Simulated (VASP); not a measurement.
Wanted: the native input for a VASP 6.6.1 run.

```
Task                   : single point
Functional             : r2SCAN
Potentials or basis    : VASP PAW PBE potentials, release 64 (Cu, I)
Cutoff                 : 520 eV
k mesh                 : 8 × 8 × 8
Occupations            : gaussian, width 0.01 eV
Spin                   : no spin polarisation
Dipole correction      : no
Further INCAR settings : ALGO = Normal; EDIFF = 1e-06; NBANDS = 16
```

CuI:

```xyz
2
Lattice="0.0177 3.0147 3.0147 3.0147 0.0177 3.0147 3.0147 3.0147 0.0177" Properties=species:S:1:pos:R:3 pbc="T T T"
Cu    0.0042    0.0042    0.0042
I     1.5076    1.5076    1.5076
```

This cell differs from its parent crystal: epitaxial 111 strain -0.5%.

The input as run:

POSCAR

```
CuI
1.0
    0.0176845497      3.0146534822      3.0146534822
    3.0146534822      0.0176845497      3.0146534822
    3.0146534822      3.0146534822      0.0176845497
Cu I
1 1
Direct
    0.0006916584      0.0006916584      0.0006916584
    0.2493083416      0.2493083416      0.2493083416
```

INCAR.step1

```
ALGO     = Normal         # electronic algorithm
EDIFF    = 1E-4           # SCF threshold, eV
ENCUT    = 520            # plane-wave cutoff, eV
GGA      = PE             # functional
ISMEAR   = 0              # smearing method
LASPH    = T              # aspherical terms in the spheres
LCHARG   = F              # write CHGCAR
LREAL    = F              # projectors in reciprocal space
LWAVE    = T              # write WAVECAR
NBANDS   = 16             # bands
NELM     = 60             # most SCF steps
PREC     = Accurate       # precision mode
SIGMA    = 0.01           # smearing width, eV
```

INCAR.step2

```
ALGO     = Normal         # electronic algorithm
EDIFF    = 1E-6           # SCF threshold, eV
ENCUT    = 520            # plane-wave cutoff, eV
ISIF     = 2              # what is computed and relaxed
ISMEAR   = 0              # smearing method
ISTART   = 1            
LASPH    = T              # aspherical terms in the spheres
LCHARG   = F              # write CHGCAR
LMIXTAU  = T            
LREAL    = F              # projectors in reciprocal space
LWAVE    = F              # write WAVECAR
METAGGA  = R2SCAN         # meta-GGA
NBANDS   = 16             # bands
NELM     = 60             # most SCF steps
PREC     = Accurate       # precision mode
SIGMA    = 0.01           # smearing width, eV
```

KPOINTS

```
k-points
0
Gamma
  8 8 8
```

Potentials or basis: VASP PAW PBE potentials, release 64 (Cu, I).

Command:

```console
$ cat potpaw_PBE.64/Cu/POTCAR potpaw_PBE.64/I/POTCAR > POTCAR
$ cp INCAR.step1 INCAR
$ mpirun -np 1 vasp_std > vasp.out
$ cp INCAR.step2 INCAR
$ mpirun -np 1 vasp_std > vasp.out
```

Results of the run:

```
Pressure               : 0.2 GPa
Band gap on the k mesh : 1.69 eV
```

Caveat: the cell differs from its parent crystal (epitaxial 111 strain -0.5%); the PAW data sets were made with another functional, which shifts forces and pressure a little; spin-orbit coupling is left out, which moves the levels of the heavy elements.

It took 83 s on 1 thread of Intel(R) Xeon(R) 6975P-C (Granite Rapids), on a shared host, peak memory 0.22 GiB.
